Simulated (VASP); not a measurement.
# CmPd3 (P4/mmm) in VASP: single point with LDA

Aim: the single point of CmPd3 with LDA.

All numbers are computed with VASP 6.6.1; they aren't measurements. Logs are shortened: lines on timing, memory, paths and dates and some standing lists are left out, and cuts for length are marked.

**1. The cell of the first run**

The structure is tetragonal, space group P4/mmm (No. 123). Conventional cell: a = 4.070 Å, b = 4.070 Å, c = 4.192 Å, α = 90.00°, β = 90.00°, γ = 90.00°. Within 3.8 Å of Cm (site symmetry 4/mmm) lie 12 Pd at 2.88 to 2.92 Å. Within 3.8 Å of Pd (site symmetry 4/mmm) lie 4 Cm at 2.88 Å and 8 Pd at 2.92 Å. Pd (site symmetry mmm) has 8 Pd at 2.88 to 2.92 Å and 4 Cm at 2.92 Å within 3.8 Å.

**2. Single point, LDA, collinear spin**

Contents of INCAR:

```
  ALGO = Normal
  EDIFF = 1E-6
  ENCUT = 500
  GGA = CA
  GGA_COMPAT = False
  ISIF = 2
  ISMEAR = 0
  ISPIN = 2
  LASPH = True
  LCHARG = False
  LMAXMIX = 6
  LORBIT = 11
  LREAL = False
  LWAVE = False
  MAGMOM = 7.21 0 0 0
  NBANDS = 36
  NELM = 200
  PREC = Accurate
  SIGMA = 0.05
```

Contents of KPOINTS:

```
k-points
0
Gamma
  8 8 8
```

Contents of POSCAR:

```
CmPd3
1.0
    4.1916179485      0.0000000000      0.0000000000
    0.0000000000      4.0695319888      0.0000000000
    0.0000000000      0.0000000000      4.0695319888
Cm Pd
1 3
Direct
    0.0000000000      0.0000000000      0.0000000000
    0.0000000000      0.5000000000      0.5000000000
    0.5000000000      0.5000000000      0.0000000000
    0.5000000000      0.0000000000      0.5000000000
```

Potentials or basis: VASP PAW LDA potentials, release 64 (Cm, Pd).

On the command line:

```bash
$ cat potpaw_LDA.64/Cm/POTCAR potpaw_LDA.64/Pd/POTCAR > POTCAR
$ mpirun -np 1 vasp_std > vasp.out
```

OUTCAR:

```text
EDIFF = 1E-6
   ENCUT = 500
   GGA = CA
   ISIF = 2
   ISMEAR = 0
   ISPIN = 2
   LASPH = True
   LORBIT = 11
   LREAL = False
   NELM = 200
   PREC = Accurate

 ion  position               nearest neighbor table
   1  0.000  0.000  0.000-   2 2.88   2 2.88   2 2.88   2 2.88   4 2.92   4 2.92   3 2.92   3 2.92
                             3 2.92   4 2.92   4 2.92   3 2.92
   2  0.000  0.500  0.500-   1 2.88   1 2.88   1 2.88   1 2.88   3 2.92   4 2.92   4 2.92   3 2.92
                             3 2.92   4 2.92   3 2.92   4 2.92
   3  0.500  0.500  0.000-   4 2.88   4 2.88   4 2.88   4 2.88   2 2.92   1 2.92   1 2.92   2 2.92
                             1 2.92   2 2.92   2 2.92   1 2.92
   4  0.500  0.000  0.500-   3 2.88   3 2.88   3 2.88   3 2.88   2 2.92   2 2.92   1 2.92   1 2.92
                             1 2.92   2 2.92   1 2.92   2 2.92

  LATTYP: Found a simple tetragonal cell.
 ALAT       =     4.0695319888
 C/A-ratio  =     1.0300000000

  Lattice vectors:

 A1 = (   0.0000000000,   4.0695319888,   0.0000000000)
 A2 = (   0.0000000000,   0.0000000000,   4.0695319888)
 A3 = (   4.1916179485,   0.0000000000,   0.0000000000)

Analysis of symmetry for initial positions (statically):
=====================================================================
 Subroutine PRICEL returns:
 Original cell was already a primitive cell.

 Routine SETGRP: Setting up the symmetry group for a
 simple tetragonal supercell.

 Subroutine GETGRP returns: Found 16 space group operations
 (whereof 16 operations were pure point group operations)
 out of a pool of 16 trial point group operations.

The static configuration has the point symmetry D_4h.

Analysis of symmetry for dynamics (positions and initial velocities):
=====================================================================
 Subroutine PRICEL returns:
 Original cell was already a primitive cell.

 Routine SETGRP: Setting up the symmetry group for a
 simple tetragonal supercell.

 Subroutine GETGRP returns: Found 16 space group operations
 (whereof 16 operations were pure point group operations)
 out of a pool of 16 trial point group operations.

The dynamic configuration has the point symmetry D_4h.

Analysis of structural, dynamic, and magnetic symmetry:
=====================================================================
 Subroutine PRICEL returns:
 Original cell was already a primitive cell.

 Routine SETGRP: Setting up the symmetry group for a
 simple tetragonal supercell.

 Subroutine GETGRP returns: Found 16 space group operations
 (whereof 16 operations were pure point group operations)
 out of a pool of 16 trial point group operations.

The overall configuration has the point symmetry D_4h.

 Subroutine INISYM returns: Found 16 space group operations
 (whereof 16 operations are pure point group operations),
 and found     1 'primitive' translations

----------------------------------------------------------------------------------------

                                     Primitive cell

  volume of cell :      69.4178

  direct lattice vectors                    reciprocal lattice vectors
     4.191617949  0.000000000  0.000000000     0.238571361  0.000000000  0.000000000
     0.000000000  4.069531989  0.000000000     0.000000000  0.245728502  0.000000000
     0.000000000  0.000000000  4.069531989     0.000000000  0.000000000  0.245728502

  length of vectors
     4.191617949  4.069531989  4.069531989     0.238571361  0.245728502  0.245728502

  position of ions in fractional coordinates (direct lattice)
     0.000000000  0.000000000  0.000000000
     0.000000000  0.500000000  0.500000000
     0.500000000  0.500000000  0.000000000
     0.500000000  0.000000000  0.500000000

  ion indices of the primitive-cell ions
   primitive index   ion index
                 1           1
                 2           2
                 3           3
                 4           4

----------------------------------------------------------------------------------------

 KPOINTS: k-points
[... 27 lines left out ...]
  0.250000  0.000000  0.000000      2.000000
  0.375000  0.000000  0.000000      2.000000
  0.500000  0.000000  0.000000      1.000000
  0.000000  0.125000  0.000000      4.000000
[... 16 lines left out ...]
  0.250000  0.500000  0.000000      4.000000
  0.375000  0.500000  0.000000      4.000000
 [... further k-points ...]
   k-points           NKPTS =     75   k-points in BZ     NKDIM =     75   number of bands    NBANDS=     36
   number of dos      NEDOS =    301   number of ions     NIONS =      4
   total plane-waves  NPLWV =  28800
   dimension x,y,z NGX =    32 NGY =   30 NGZ =   30
   dimension x,y,z NGXF=    64 NGYF=   60 NGZF=   60
   ions per type =               1   3
   NGX,Y,Z   is equivalent  to a cutoff of  12.69, 12.26, 12.26 a.u.
   NGXF,Y,Z  is equivalent  to a cutoff of  25.38, 24.51, 24.51 a.u.
 SYSTEM =  unknown system
   PREC   = accura    normal or accurate (medium, high low for compatibility)
   ISTART =      0    job   : 0-new  1-cont  2-samecut
   ICHARG =      2    charge: 1-file 2-atom 10-const
   ISPIN  =      2    spin polarized calculation?
   LNONCOLLINEAR =      F non collinear calculations
   LSORBIT =      F    spin-orbit coupling
   LASPH  =      T    aspherical Exc in radial PAW
   ENCUT  =  500.0 eV  36.75 Ry    6.06 a.u.   7.64  7.42  7.42*2*pi/ulx,y,z
   NELM   =    200;   NELMIN=  2; NELMDL= -5     # of ELM steps
   EDIFF  = 0.1E-05   stopping-criterion for ELM
   LREAL  =      F    real-space projection
   EDIFFG = 0.1E-04   stopping-criterion for IOM
   NSW    =      0    number of steps for IOM
   IBRION =     -1    ionic relax: 0-MD 1-quasi-New 2-CG
   NFREE  =      0    steps in history (QN), initial steepest desc. (CG)
   ISIF   =      2    stress and relaxation
   ISYM   =      2    0-nonsym 1-usesym 2-fastsym
   POTIM  = 0.5000    time-step for ionic-motion
   TEBEG  =    0.0;   TEEND  =   0.0 temperature during run
   PSTRESS=    0.0 pullay stress
   NELECT =      48.0000    total number of electrons
   NUPDOWN=      -1.0000    fix difference up-down
   EMIN   =  10.00;   EMAX   =-10.00  energy-range for DOS
   EFERMI =   0.00;   METHOD = LEGACY
   ISMEAR =     0;   SIGMA  =   0.05  broadening in eV -4-tet -1-fermi 0-gaus
   EFERMI_NEDOS =   21; number of points for ismear=-14 and -15
   IALGO  =     38    algorithm
   IMIX   =      4    mixing-type and parameters
     AMIX     =   0.40;   BMIX     =  1.00
     AMIX_MAG =   1.60;   BMIX_MAG =  1.00
  volume/ion in A,a.u.               =      17.35       117.11
  Fermi-wavevector in a.u.,A,eV,Ry     =   1.447655  2.735671 28.513792  2.095705
  Thomas-Fermi vector in A             =   2.565585
   LORBIT       =     11    0 simple, 1 ext, 2 COOP (PROOUT), +10 PAW based schemes
   GGA     = CA    functional components
   LHFCALC =     F    Hartree Fock is set to
   AEXX    =    0.0000 exact exchange contribution
   IVDW    =     0    specifies the selected vdW correction
   LEPSILON=     F    determine dielectric tensor
   LRPA    =     F    only Hartree local field effects (RPA)
 spin polarized calculation
 Gauss-broadening in eV      SIGMA  =   0.05
  energy-cutoff  :      500.00
  volume of cell :       69.42
 maximum number of plane-waves:      1795
 NGX is ok and might be reduce to    32
   NGX = 15   NGY = 15   NGZ = 15

 number of electron      48.0000001 magnetization      -0.0025691

 number of electron      48.0000001 magnetization       0.0581198

 Free energy of the ion-electron system (eV)
  ---------------------------------------------------
  ext. energy  EPLUGINS =         0.00000000
  ---------------------------------------------------
  free energy    TOTEN  =       -36.33161147 eV

  energy without entropy =      -36.29762161  energy(sigma->0) =      -36.31461654

 E-fermi :  10.2622     XC(G=0): -13.0799

 val. band max:       10.2611000375   @ k =   0.3750   0.5000   0.0000
 cond. band min:      10.2622502763   @ k =   0.3750   0.3750   0.2500
 fundamental gap:      0.0011502388
 Fermi energy:        10.2622433688

 spin component 1

 k-point     1 :       0.0000    0.0000    0.0000
  band No.  band energies     occupation
      1     -38.7823      1.00000
      2      -9.3426      1.00000
      3      -9.3426      1.00000
      4      -9.2772      1.00000
      5       3.4942      1.00000
      6       5.0664      1.00000
[... 925 lines left out ...]
     35      18.0813      0.00000
     36      20.9452      0.00000

 [... further k-points ...]

 spin component 2

 k-point     1 :       0.0000    0.0000    0.0000
  band No.  band energies     occupation
      1     -38.8062      1.00000
      2      -9.4021      1.00000
      3      -9.3011      1.00000
      4      -9.3011      1.00000
      5       3.5026      1.00000
      6       5.0820      1.00000
[... 925 lines left out ...]
     35      18.0750      0.00000
     36      20.9763      0.00000

 [... further k-points ...]

------------------------ aborting loop because EDIFF is reached ----------------------------------------

  FORCE on cell =-STRESS in cart. coord.  units (eV):
  Direction    XX          YY          ZZ          XY          YZ          ZX
  --------------------------------------------------------------------------------------
  -------------------------------------------------------------------------------------
  Total       -5.6164818     -4.5470218     -4.5470218      0.0000000      0.0000000     -0.0000000
  in kB     -129.6296407   -104.9462674   -104.9462674      0.0000000      0.0000000     -0.0000000
  external PRESSURE =    -113.1740585 kB  Pullay stress =       0.0000000 kB

 VOLUME and BASIS-vectors are now :
 -----------------------------------------------------------------------------
  energy-cutoff  :      500.00
  volume of cell :       69.42
      direct lattice vectors                 reciprocal lattice vectors
     4.191617949  0.000000000  0.000000000     0.238571361  0.000000000  0.000000000
     0.000000000  4.069531989  0.000000000     0.000000000  0.245728502  0.000000000
     0.000000000  0.000000000  4.069531989     0.000000000  0.000000000  0.245728502

 POSITION                                       TOTAL-FORCE (eV/Angst)
 -----------------------------------------------------------------------------------
      0.00000      0.00000      0.00000         0.000000      0.000000      0.000000
      0.00000      2.03477      2.03477         0.000000      0.000000      0.000000
      2.09581      2.03477      0.00000         0.000000      0.000000      0.000000
      2.09581      0.00000      2.03477         0.000000      0.000000      0.000000
 -----------------------------------------------------------------------------------
    total drift:                                0.000000     -0.000000     -0.000000

  FREE ENERGIE OF THE ION-ELECTRON SYSTEM (eV)
  ---------------------------------------------------
  free  energy   TOTEN  =       -36.3316114712 eV

  energy  without entropy=      -36.2976216065  energy(sigma->0) =      -36.31461654

 total charge

# of ion       s       p       d       f       tot
--------------------------------------------------
    1        2.231   6.210   0.844   7.175  16.460
    2        0.506   0.410   8.540   0.000   9.456
    3        0.502   0.408   8.530   0.000   9.441
    4        0.502   0.408   8.530   0.000   9.441
--------------------------------------------------
tot          3.742   7.437  26.444   7.175  44.798

 magnetization (x)

# of ion       s       p       d       f       tot
--------------------------------------------------
    1        0.000   0.003   0.006  -0.052  -0.043
    2        0.003   0.010   0.030   0.000   0.043
    3        0.001   0.006   0.022   0.000   0.029
    4        0.001   0.006   0.022   0.000   0.029
--------------------------------------------------
tot          0.007   0.024   0.079  -0.052   0.058
```

It took 15 min on 1 thread of Intel Xeon Platinum 8259CL at 2.50GHz (Skylake/Cascade Lake), shared host; peak memory 0.39 GiB.

Results:

```
Free energy                                           : -36.3316 eV
Pressure                                              : -11.3 GPa
Net moment                                            : 0.06 μB per cell
Site moments                                          : Cm -0.04; Pd +0.04, +0.03 (each value once) μB
Valence electrons inside the program's atomic spheres : Cm 16.46; Pd 9.46, 9.44 (each value once)
```

Caveat: the magnetic or orbital state may not be the lowest; the cell stands under tension; spin-orbit coupling is left out, which moves the levels of the heavy elements.
